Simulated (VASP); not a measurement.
# BeNbO3 (R3c) in VASP: single point with PBE

Aim: the single point of BeNbO3 with PBE.

Program: VASP 6.6.1. These are calculated values, not measurements. Logs are shortened: lines on timing, memory, paths and dates and some standing lists are left out, and cuts for length are marked.

## Step 1: The cell of the first run

The structure is trigonal, space group R3c (No. 161). The conventional cell has a = 4.978 Å, b = 4.978 Å, c = 13.351 Å, α = 90.00°, β = 90.00°, γ = 120.00°. Nb (site symmetry 3) has 6 O at 1.97 to 2.07 Å within 2.6 Å. Within 2.5 Å of Be (site symmetry 3) lie 6 O at 1.88 to 2.06 Å. O (site symmetry 1) has 2 Be at 1.88 to 2.06 Å and 2 Nb at 1.97 to 2.07 Å within 2.5 Å.

## Step 2: Single point, PBE

File POSCAR:

```
BeNbO3
1.0
    2.4892390000      4.3114880000      0.0000000000
   -2.4892390000      4.3114880000      0.0000000000
    0.0000000000     -2.8743220000      4.4502720000
Nb Be O
2 2 6
Direct
    0.2105000000      0.2105000000      0.6315000000
    0.7105000000      0.7105000000      0.1315000000
    0.0000000000      0.0000000000      0.0000000000
    0.5000000000      0.5000000000      0.5000000000
    0.1205000000      0.3997000000      0.3135000000
    0.7933000000      0.1205000000      0.3135000000
    0.3997000000      0.7933000000      0.3135000000
    0.2933000000      0.8997000000      0.8135000000
    0.8997000000      0.6205000000      0.8135000000
    0.6205000000      0.2933000000      0.8135000000
```

File INCAR.step1:

```
SYSTEM = BeNbO3
ALGO = Normal
EDIFF = 1E-6
ENCUT = 520
GGA = PE
GGA_COMPAT = .False.
ISIF = 2
ISMEAR = -1
LASPH = .True.
LCHARG = .True.
LMAXMIX = 4
LORBIT = 11
LREAL = .False.
LWAVE = .False.
NBANDS = 44
NEDOS = 2001
NELM = 120
PREC = Accurate
SIGMA = 0.1
```

File KPOINTS.step1:

```
k-points
0
Gamma
  7 7 7
  0 0 0
```

File INCAR.step2:

```
SYSTEM = BeNbO3
ALGO = Normal
EDIFF = 1E-6
ENCUT = 520
GGA = PE
GGA_COMPAT = .False.
ICHARG = 11
ISIF = 2
ISMEAR = -5
LASPH = .True.
LCHARG = .False.
LMAXMIX = 4
LORBIT = 10
LREAL = .False.
LWAVE = .False.
NEDOS = 1001
NELM = 120
PREC = Accurate
SIGMA = 0.1
```

File KPOINTS.step2:

```
k-points
0
Gamma
  11 11 11
  0 0 0
```

Potentials or basis: VASP PAW PBE potentials, release 64 (Nb_sv, Be, O).

Launch:

```console
> cat potpaw_PBE.64/Nb_sv/POTCAR potpaw_PBE.64/Be/POTCAR potpaw_PBE.64/O/POTCAR > POTCAR
> cp INCAR.step1 INCAR
> cp KPOINTS.step1 KPOINTS
> mpirun -np 1 vasp_std > vasp.out
> cp INCAR.step2 INCAR
> cp KPOINTS.step2 KPOINTS
> mpirun -np 1 vasp_std > vasp.out
```

OUTCAR:

```text
SYSTEM = BeNbO3
   EDIFF = 1E-6
   ENCUT = 520
   GGA = PE
   ICHARG = 11
   ISIF = 2
   ISMEAR = -5
   LASPH = .True.
   LORBIT = 10
   LREAL = .False.
   NELM = 120
   PREC = Accurate

 ion  position               nearest neighbor table
   1  0.211  0.211  0.632-   8 1.97   9 1.97  10 1.97   5 2.07   7 2.07   6 2.07
   2  0.711  0.711  0.132-   7 1.97   5 1.97   6 1.97   9 2.07   8 2.07  10 2.07
   3  0.000  0.000  0.000-   8 1.88  10 1.88   9 1.88   6 2.06   7 2.06   5 2.06
   4  0.500  0.500  0.500-   7 1.88   6 1.88   5 1.88  10 2.06   8 2.06   9 2.06
   5  0.120  0.400  0.313-   4 1.88   2 1.97   3 2.06   1 2.07
   6  0.793  0.120  0.313-   4 1.88   2 1.97   3 2.06   1 2.07
   7  0.400  0.793  0.313-   4 1.88   2 1.97   3 2.06   1 2.07
   8  0.293  0.900  0.813-   3 1.88   1 1.97   4 2.06   2 2.07
   9  0.900  0.620  0.813-   3 1.88   1 1.97   4 2.06   2 2.07
  10  0.620  0.293  0.813-   3 1.88   1 1.97   4 2.06   2 2.07

  LATTYP: Found a trigonal (rhomboedric) cell.
 ALAT       =     5.2977993341
 COS(alpha) =     0.5584576666

  Lattice vectors:

 A1 = (  -2.4892390000,   1.4371660000,   4.4502720000)
 A2 = (   0.0000000000,  -2.8743220000,   4.4502720000)
 A3 = (   2.4892390000,   1.4371660000,   4.4502720000)

Analysis of symmetry for initial positions (statically):
=====================================================================
 Subroutine PRICEL returns:
 Original cell was already a primitive cell.

 Routine SETGRP: Setting up the symmetry group for a
 trigonal (rhombohedral) supercell.

 Subroutine GETGRP returns: Found  6 space group operations
 (whereof  3 operations were pure point group operations)
 out of a pool of 12 trial point group operations.

The static configuration has the point symmetry C_3 .
 The point group associated with its full space group is C_3v.

Analysis of symmetry for dynamics (positions and initial velocities):
=====================================================================
 Subroutine PRICEL returns:
 Original cell was already a primitive cell.

 Routine SETGRP: Setting up the symmetry group for a
 trigonal (rhombohedral) supercell.

 Subroutine GETGRP returns: Found  6 space group operations
 (whereof  3 operations were pure point group operations)
 out of a pool of 12 trial point group operations.

The dynamic configuration has the point symmetry C_3 .
 The point group associated with its full space group is C_3v.

 Subroutine INISYM returns: Found  6 space group operations
 (whereof  3 operations are pure point group operations),
 and found     1 'primitive' translations

----------------------------------------------------------------------------------------

                                     Primitive cell

  volume of cell :      95.5235

  direct lattice vectors                    reciprocal lattice vectors
     2.489239000  4.311488000  0.000000000     0.200864602  0.115969243  0.074901702
    -2.489239000  4.311488000  0.000000000    -0.200864602  0.115969243  0.074901702
     0.000000000 -2.874322000  4.450272000     0.000000000  0.000000000  0.224705366

  length of vectors
     4.978477636  4.978477636  5.297796507     0.243732883  0.243732883  0.224705366

  position of ions in fractional coordinates (direct lattice)
     0.210500000  0.210500000  0.631500000
     0.710500000  0.710500000  0.131500000
     0.000000000  0.000000000  0.000000000
     0.500000000  0.500000000  0.500000000
     0.120500000  0.399700000  0.313500000
     0.793300000  0.120500000  0.313500000
     0.399700000  0.793300000  0.313500000
     0.293300000  0.899700000  0.813500000
     0.899700000  0.620500000  0.813500000
     0.620500000  0.293300000  0.813500000

  ion indices of the primitive-cell ions
   primitive index   ion index
                 1           1
                 2           2
                 3           3
                 4           4
                 5           5
                 6           6
                 7           7
                 8           8
                 9           9
                10          10

----------------------------------------------------------------------------------------

 KPOINTS: k-points

Automatic generation of k-mesh.
 Grid dimensions read from file:
 generate k-points for:   11   11   11

 Generating k-lattice:

  Cartesian coordinates                     Fractional coordinates (reciprocal lattice)
     0.018260418  0.010542658  0.006809246     0.090909091 -0.000000000  0.000000000
    -0.018260418  0.010542658  0.006809246    -0.000000000  0.090909091  0.000000000
     0.000000000  0.000000000  0.020427761     0.000000000  0.000000000  0.090909091

  Length of vectors
     0.022157535  0.022157535  0.020427761

  Shift w.r.t. Gamma in fractional coordinates (k-lattice)
     0.000000000  0.000000000  0.000000000

 TETIRR: Found    671 inequivalent tetrahedra from     7986

 Subroutine IBZKPT returns following result:
 ===========================================

 Found    146 irreducible k-points:

 Following reciprocal coordinates:
            Coordinates               Weight
  0.000000  0.000000  0.000000      1.000000
  0.090909  0.000000 -0.000000      6.000000
  0.181818 -0.000000 -0.000000      6.000000
  0.272727  0.000000 -0.000000      6.000000
  0.363636 -0.000000  0.000000      6.000000
  0.454545 -0.000000 -0.000000      6.000000
[... 16 lines left out ...]
 -0.272727  0.181818  0.000000     12.000000
 -0.181818  0.181818  0.000000      6.000000
 [... further k-points ...]
   k-points           NKPTS =    146   k-points in BZ     NKDIM =    146   number of bands    NBANDS=     39
   number of dos      NEDOS =   1001   number of ions     NIONS =     10
   total plane-waves  NPLWV =  64000
   dimension x,y,z NGX =    40 NGY =   40 NGZ =   40
   dimension x,y,z NGXF=    80 NGYF=   80 NGZF=   80
   ions per type =               2   2   6
   NGX,Y,Z   is equivalent  to a cutoff of  13.36, 13.36, 12.55 a.u.
   NGXF,Y,Z  is equivalent  to a cutoff of  26.71, 26.71, 25.10 a.u.
 SYSTEM =  BeNbO3
   PREC   = accura    normal or accurate (medium, high low for compatibility)
   ISTART =      0    job   : 0-new  1-cont  2-samecut
   ICHARG =     11    charge: 1-file 2-atom 10-const
   ISPIN  =      1    spin polarized calculation?
   LNONCOLLINEAR =      F non collinear calculations
   LSORBIT =      F    spin-orbit coupling
   LASPH  =      T    aspherical Exc in radial PAW
   ENCUT  =  520.0 eV  38.22 Ry    6.18 a.u.   9.26  9.26  9.85*2*pi/ulx,y,z
   NELM   =    120;   NELMIN=  2; NELMDL=  0     # of ELM steps
   EDIFF  = 0.1E-05   stopping-criterion for ELM
   LREAL  =      F    real-space projection
[... 7 lines left out ...]
   TEBEG  =    0.0;   TEEND  =   0.0 temperature during run
   PSTRESS=    0.0 pullay stress
   NELECT =      66.0000    total number of electrons
   NUPDOWN=      -1.0000    fix difference up-down
   EMIN   =  10.00;   EMAX   =-10.00  energy-range for DOS
   EFERMI =   0.00;   METHOD = LEGACY
   ISMEAR =    -5;   SIGMA  =   0.10  broadening in eV -4-tet -1-fermi 0-gaus
   EFERMI_NEDOS =   21; number of points for ismear=-14 and -15
   IALGO  =     38    algorithm
   IMIX   =      4    mixing-type and parameters
     AMIX     =   0.40;   BMIX     =  1.00
     AMIX_MAG =   1.60;   BMIX_MAG =  1.00
  volume/ion in A,a.u.               =       9.55        64.46
  Fermi-wavevector in a.u.,A,eV,Ry     =   1.447280  2.734964 28.499045  2.094621
  Thomas-Fermi vector in A             =   2.565253
   LORBIT       =     10    0 simple, 1 ext, 2 COOP (PROOUT), +10 PAW based schemes
   GGA     = PE    functional components
   LHFCALC =     F    Hartree Fock is set to
   AEXX    =    0.0000 exact exchange contribution
   IVDW    =     0    specifies the selected vdW correction
   LEPSILON=     F    determine dielectric tensor
   LRPA    =     F    only Hartree local field effects (RPA)
 non-spin polarized calculation
 Fermi weights with tetrahedron method with Bloechl corrections
  energy-cutoff  :      520.00
  volume of cell :       95.52
 maximum number of plane-waves:      2597
 NGX is ok and might be reduce to    40

 number of electron      65.9999998 magnetization

 Free energy of the ion-electron system (eV)
  ---------------------------------------------------
  ext. energy  EPLUGINS =         0.00000000
  ---------------------------------------------------
  free energy    TOTEN  =       -79.61267232 eV

  energy without entropy =      -79.61267232  energy(sigma->0) =      -79.61267232

 E-fermi :   9.4010     XC(G=0): -11.6316

 val. band max:        9.4016238188   @ k =  -0.3636   0.3636   0.0000
 cond. band min:       9.4014170723   @ k =  -0.4545   0.3636   0.0000
 fundamental gap:     -0.0002067465
 Fermi energy:         9.4009598001

 k-point     1 :       0.0000    0.0000    0.0000
  band No.  band energies     occupation
      1     -47.7562      2.00000
      2     -47.7314      2.00000
      3     -24.1350      2.00000
      4     -24.1350      2.00000
      5     -24.1025      2.00000
      6     -23.9246      2.00000
[... 31 lines left out ...]
     38      10.3993      0.00000
     39      11.8497      0.00000

 k-point     2 :       0.0909    0.0000   -0.0000
  band No.  band energies     occupation
      1     -47.7557      2.00000
      2     -47.7319      2.00000
      3     -24.1336      2.00000
      4     -24.1312      2.00000
      5     -24.0959      2.00000
      6     -23.9309      2.00000
[... 913 lines left out ...]
     38      10.6802      0.00000
     39      12.9410      0.00000

 k-point    24 :      -0.1818    0.1818    0.0000
  band No.  band energies     occupation
      1     -47.7513      2.00000
      2     -47.7362      2.00000
      3     -24.1427      2.00000
      4     -24.0842      2.00000
      5     -24.0302      2.00000
      6     -24.0073      2.00000
[... 31 lines left out ...]
     38      10.7019      0.00000
     39      12.7990      0.00000

 [... further k-points ...]
[... 5 lines left out ...]
  --------------------------------------------------------------------------------------
  -------------------------------------------------------------------------------------
  Total        1.7502249      1.7502246      5.0810920      0.0000000      0.0000038      0.0000000
  in kB       29.3558130     29.3558073     85.2230960      0.0000000      0.0000638      0.0000000
  external PRESSURE =      47.9782387 kB  Pullay stress =       0.0000000 kB

 VOLUME and BASIS-vectors are now :
 -----------------------------------------------------------------------------
  energy-cutoff  :      520.00
  volume of cell :       95.52
      direct lattice vectors                 reciprocal lattice vectors
     2.489239000  4.311488000  0.000000000     0.200864602  0.115969243  0.074901702
    -2.489239000  4.311488000  0.000000000    -0.200864602  0.115969243  0.074901702
     0.000000000 -2.874322000  4.450272000     0.000000000  0.000000000  0.224705366

 POSITION                                       TOTAL-FORCE (eV/Angst)
 -----------------------------------------------------------------------------------
      0.00000      0.00000      2.81035         0.000000     -0.000000     -0.026329
      0.00000      5.74865      0.58521         0.000000     -0.000000     -0.026329
      0.00000      0.00000      0.00000         0.000000     -0.000000     -0.615461
      0.00000      2.87433      2.22514         0.000000     -0.000000     -0.615461
     -0.69500      1.34174      1.39516         0.947739      1.059961      0.213930
      1.67476      3.03874      1.39516        -1.391823      0.290785      0.213930
     -0.97976      4.24251      1.39516         0.444084     -1.350746      0.213930
     -1.50947      2.80534      3.62030        -0.444084     -1.350746      0.213930
      0.69500      4.21606      3.62030        -0.947739      1.059961      0.213930
      0.81448      1.60158      3.62030         1.391823      0.290785      0.213930
 -----------------------------------------------------------------------------------
    total drift:                                0.000000     -0.000018     -0.002052

  FREE ENERGIE OF THE ION-ELECTRON SYSTEM (eV)
  ---------------------------------------------------
  free  energy   TOTEN  =       -79.6126723240 eV

  energy  without entropy=      -79.6126723240  energy(sigma->0) =      -79.61267232

 total charge

# of ion       s       p       d       tot
------------------------------------------
    1        2.188   6.106   2.265  10.559
    2        2.188   6.106   2.265  10.559
    3        0.280   0.454   0.000   0.734
    4        0.280   0.454   0.000   0.734
    5        1.562   3.528   0.000   5.090
    6        1.562   3.528   0.000   5.090
    7        1.562   3.528   0.000   5.090
    8        1.562   3.528   0.000   5.090
    9        1.562   3.528   0.000   5.090
   10        1.562   3.528   0.000   5.090
--------------------------------------------------
tot         14.311  34.289   4.530  53.129
```

It took 23 min on 1 thread of Intel Xeon 8259CL, shared host; peak memory 0.56 GiB.

Results:

```
Valence electrons inside the program's atomic spheres : Nb 10.56; Be 0.73; O 5.09
```
